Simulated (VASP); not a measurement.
# Yb2TiH6 in VASP: density of states with PBE

Aim: the density of states of Yb2TiH6 with PBE.

All numbers are computed with VASP 6.6.1; they aren't measurements. Logs are shortened: lines on timing, memory, paths and dates and some standing lists are left out, and cuts for length are marked.

## Step 1: The cell of the first run

The typed cell holds 9 atoms: a = 5.127 Å, b = 5.127 Å, c = 3.818 Å, α = 90.00°, β = 90.00°, γ = 120.00°.

## Step 2: Density of states, PBE, collinear spin, ferromagnetic start

Contents of POSCAR:

```
Yb2TiH6
1.0
    5.1272417300      0.0000000000      0.0000000000
   -2.5636208700      4.4403245600      0.0000000000
    0.0000000000      0.0000000000      3.8181584400
Yb Ti H
2 1 6
Direct
    0.3333000000      0.6667000000      0.2641000000
    0.6667000000      0.3333000000      0.7359000000
    0.0000000000      0.0000000000      0.0000000000
    0.8221000000      0.1779000000      0.2430000000
    0.8221000000      0.6442000000      0.2430000000
    0.3558000000      0.1779000000      0.2430000000
    0.1779000000      0.8221000000      0.7570000000
    0.6442000000      0.8221000000      0.7570000000
    0.1779000000      0.3558000000      0.7570000000
```

Contents of INCAR.step1:

```
SYSTEM = Yb2TiH6
PREC = Accurate
ENCUT = 520
EDIFF = 1E-6
ISMEAR = -1
SIGMA = 0.1
LREAL = .False.
LASPH = .True.
NELM = 150
ALGO = Normal
ISIF = 2
LWAVE = .False.
LCHARG = .True.
ISPIN = 2
MAGMOM = 0.07 0.07 0.81 0.01 0.01 0.01 0.01 0.01 0.01
LMAXMIX = 6
GGA = PE
NBANDS = 47
```

Contents of KPOINTS.step1:

```
regular mesh
0
Gamma
  4 4 5
  0 0 0
```

Contents of INCAR.step2:

```
SYSTEM = Yb2TiH6
PREC = Accurate
ENCUT = 520
EDIFF = 1E-6
ISMEAR = -5
SIGMA = 0.1
LREAL = .False.
LASPH = .True.
NELM = 150
ALGO = Normal
ISIF = 2
LWAVE = .False.
LCHARG = .False.
ISPIN = 2
MAGMOM = 0.07 0.07 0.81 0.01 0.01 0.01 0.01 0.01 0.01
LORBIT = 11
LMAXMIX = 6
GGA = PE
NBANDS = 47
NEDOS = 2001
ICHARG = 11
```

Contents of KPOINTS.step2:

```
regular mesh
0
Gamma
  6 6 8
  0 0 0
```

Potentials or basis: VASP PAW PBE potentials, release 64 (Yb, Ti_sv, H).

Run with:

```bash
cat potpaw_PBE.64/Yb/POTCAR potpaw_PBE.64/Ti_sv/POTCAR potpaw_PBE.64/H/POTCAR > POTCAR
cp INCAR.step1 INCAR
cp KPOINTS.step1 KPOINTS
mpirun -np 1 vasp_std > vasp.out
cp INCAR.step2 INCAR
cp KPOINTS.step2 KPOINTS
mpirun -np 1 vasp_std > vasp.out
```

OUTCAR:

```text
SYSTEM = Yb2TiH6
   PREC = Accurate
   ENCUT = 520
   EDIFF = 1E-6
   ISMEAR = -5
   LREAL = .False.
   LASPH = .True.
   NELM = 150
   ISIF = 2
   ISPIN = 2
   LORBIT = 11
   GGA = PE
   ICHARG = 11

 ion  position               nearest neighbor table
   1  0.333  0.667  0.264-   7 2.33   8 2.33   9 2.33   3 3.13   3 3.13   3 3.13   2 3.46   2 3.46
                             2 3.47   2 3.58   2 3.58   2 3.58
   2  0.667  0.333  0.736-   4 2.33   6 2.33   5 2.33   3 3.13   3 3.13   3 3.13   1 3.46   1 3.46
                             1 3.47   1 3.58   1 3.58   1 3.58
   3  0.000  0.000  0.000-   6 1.83   8 1.83   7 1.83   4 1.83   5 1.83   9 1.83   1 3.13   2 3.13
                             2 3.13   1 3.13   2 3.13   1 3.13
   4  0.822  0.178  0.243-   3 1.83   2 2.33
   5  0.822  0.644  0.243-   3 1.83   2 2.33
   6  0.356  0.178  0.243-   3 1.83   2 2.33
   7  0.178  0.822  0.757-   3 1.83   1 2.33
   8  0.644  0.822  0.757-   3 1.83   1 2.33
   9  0.178  0.356  0.757-   3 1.83   1 2.33

  LATTYP: Found a hexagonal cell.
 ALAT       =     5.1272417300
 C/A-ratio  =     0.7446807935

  Lattice vectors:

 A1 = (   5.1272417300,   0.0000000000,   0.0000000000)
 A2 = (  -2.5636208700,   4.4403245600,   0.0000000000)
 A3 = (   0.0000000000,   0.0000000000,   3.8181584400)

Analysis of symmetry for initial positions (statically):
=====================================================================
 Subroutine PRICEL returns:
 Original cell was already a primitive cell.

 Routine SETGRP: Setting up the symmetry group for a
 hexagonal supercell.

 Subroutine GETGRP returns: Found  4 space group operations
 (whereof  4 operations were pure point group operations)
 out of a pool of 24 trial point group operations.

The static configuration has the point symmetry C_2h.

Analysis of symmetry for dynamics (positions and initial velocities):
=====================================================================
 Subroutine PRICEL returns:
 Original cell was already a primitive cell.

 Routine SETGRP: Setting up the symmetry group for a
 hexagonal supercell.

 Subroutine GETGRP returns: Found  4 space group operations
 (whereof  4 operations were pure point group operations)
 out of a pool of 24 trial point group operations.
[... 175 lines left out ...]
  free energy    TOTEN  =       -38.52411216 eV

  energy without entropy =      -38.52411216  energy(sigma->0) =      -38.52411216

 E-fermi :   3.8115     XC(G=0): -10.9550

 val. band max:        3.9006778123   @ k =   0.3333   0.3333   0.1250
 cond. band min:       3.8031109894   @ k =  -0.1667   0.3333   0.5000
 fundamental gap:     -0.0975668229
 Fermi energy:         3.8114840592

 spin component 1

 k-point     1 :       0.0000    0.0000    0.0000
  band No.  band energies     occupation
      1     -52.9283      1.00000
      2     -47.8781      1.00000
      3     -47.8433      1.00000
      4     -29.3515      1.00000
      5     -29.2011      1.00000
      6     -29.2011      1.00000
[... 1141 lines left out ...]
     44       9.4407      0.00000
     45      10.5204      0.00000

 [... further k-points ...]

 spin component 2

 k-point     1 :       0.0000    0.0000    0.0000
  band No.  band energies     occupation
      1     -52.9283      1.00000
      2     -47.8781      1.00000
      3     -47.8433      1.00000
      4     -29.3516      1.00000
      5     -29.2012      1.00000
      6     -29.2010      1.00000
[... 1141 lines left out ...]
     44       9.4407      0.00000
     45      10.5202      0.00000

 [... further k-points ...]

 [bands above 45 left out]

------------------------ aborting loop because EDIFF is reached ----------------------------------------

  FORCE on cell =-STRESS in cart. coord.  units (eV):
  Direction    XX          YY          ZZ          XY          YZ          ZX
  --------------------------------------------------------------------------------------
  -------------------------------------------------------------------------------------
  Total      -26.6209373    -26.6399895    -30.6696987     -0.0164688     -0.0030446      0.0052729
  in kB     -490.6609222   -491.0120805   -565.2852280     -0.3035427     -0.0561154      0.0971870
  external PRESSURE =    -515.6527436 kB  Pullay stress =       0.0000000 kB

 VOLUME and BASIS-vectors are now :
 -----------------------------------------------------------------------------
  energy-cutoff  :      520.00
  volume of cell :       86.93
      direct lattice vectors                 reciprocal lattice vectors
     5.127241730  0.000000000  0.000000000     0.195036640  0.112604382  0.000000000
    -2.563620870  4.440324560  0.000000000     0.000000000  0.225208763  0.000000000
     0.000000000  0.000000000  3.818158440     0.000000000  0.000000000  0.261906366

 POSITION                                       TOTAL-FORCE (eV/Angst)
 -----------------------------------------------------------------------------------
     -0.00026      2.96036      1.00838         0.000649     -0.000375     -0.043026
      2.56388      1.47996      2.80978        -0.000649      0.000375      0.043026
      0.00000      0.00000      0.00000         0.000000      0.000000      0.000000
      3.75904      0.78993      0.92781        -0.491164      0.283574      0.044854
      2.56362      2.86046      0.92781        -0.000376     -0.568846      0.043225
      1.36820      0.78993      0.92781         0.492446      0.284748      0.043225
     -1.19542      3.65039      2.89035         0.491164     -0.283574     -0.044854
      1.19542      3.65039      2.89035        -0.492446     -0.284748     -0.043225
     -0.00000      1.57987      2.89035         0.000376      0.568846     -0.043225
 -----------------------------------------------------------------------------------
    total drift:                                0.000000     -0.000000     -0.000000

  FREE ENERGIE OF THE ION-ELECTRON SYSTEM (eV)
  ---------------------------------------------------
  free  energy   TOTEN  =       -38.5241121629 eV

  energy  without entropy=      -38.5241121629  energy(sigma->0) =      -38.52411216

 total charge

# of ion       s       p       d       f       tot
--------------------------------------------------
    1        2.132   6.034   0.416  13.616  22.198
    2        2.132   6.034   0.416  13.616  22.198
    3        2.192   6.175   1.951   0.000  10.318
    4        0.548   0.009   0.000   0.000   0.558
    5        0.548   0.009   0.000   0.000   0.558
    6        0.548   0.009   0.000   0.000   0.558
    7        0.548   0.009   0.000   0.000   0.558
    8        0.548   0.009   0.000   0.000   0.558
    9        0.548   0.009   0.000   0.000   0.558
--------------------------------------------------
tot          9.746  18.298   2.784  27.232  58.060

 magnetization (x)

# of ion       s       p       d       f       tot
--------------------------------------------------
    1       -0.000  -0.000  -0.000   0.000   0.000
    2       -0.000  -0.000  -0.000   0.000   0.000
    3       -0.000  -0.000  -0.000   0.000  -0.000
    4        0.000   0.000   0.000   0.000   0.000
    5       -0.000  -0.000   0.000   0.000  -0.000
    6       -0.000  -0.000   0.000   0.000  -0.000
    7        0.000   0.000   0.000   0.000   0.000
    8       -0.000  -0.000   0.000   0.000  -0.000
    9       -0.000  -0.000   0.000   0.000  -0.000
--------------------------------------------------
tot          0.000  -0.000  -0.000   0.000   0.000
```

OUTCAR.step1:

```text
SYSTEM = Yb2TiH6
   PREC = Accurate
   ENCUT = 520
   EDIFF = 1E-6
   ISMEAR = -1
   LREAL = .False.
   LASPH = .True.
[... 2581 lines left out ...]
     -1.19542      3.65039      2.89035         0.446938     -0.258040     -0.008123
      1.19542      3.65039      2.89035        -0.447232     -0.257890     -0.008198
     -0.00000      1.57987      2.89035        -0.000277      0.516260     -0.008198
 -----------------------------------------------------------------------------------
    total drift:                               -0.000000     -0.000000      0.000000

  FREE ENERGIE OF THE ION-ELECTRON SYSTEM (eV)
  ---------------------------------------------------
  free  energy   TOTEN  =       -38.6608114692 eV

  energy  without entropy=      -38.4133942919  energy(sigma->0) =      -38.53710288
```

Run time: 9.6 min. Hardware: 1 thread of Intel Xeon 6975P-C (Granite Rapids), shared host; peak memory 0.65 GiB.

What came out:

* Net moment: 0.00 μB per cell
* Valence electrons inside the program's atomic spheres: Yb 22.20; Ti 10.32; H 0.56

Caveat: spin-orbit coupling is left out, which moves the levels of the heavy elements; without U or exact exchange the f levels are misplaced, which can close gaps and shift moments and volumes; tetrahedron occupations give inexact forces and stress in metals. The state reached can hang on the start; a lower one may exist.
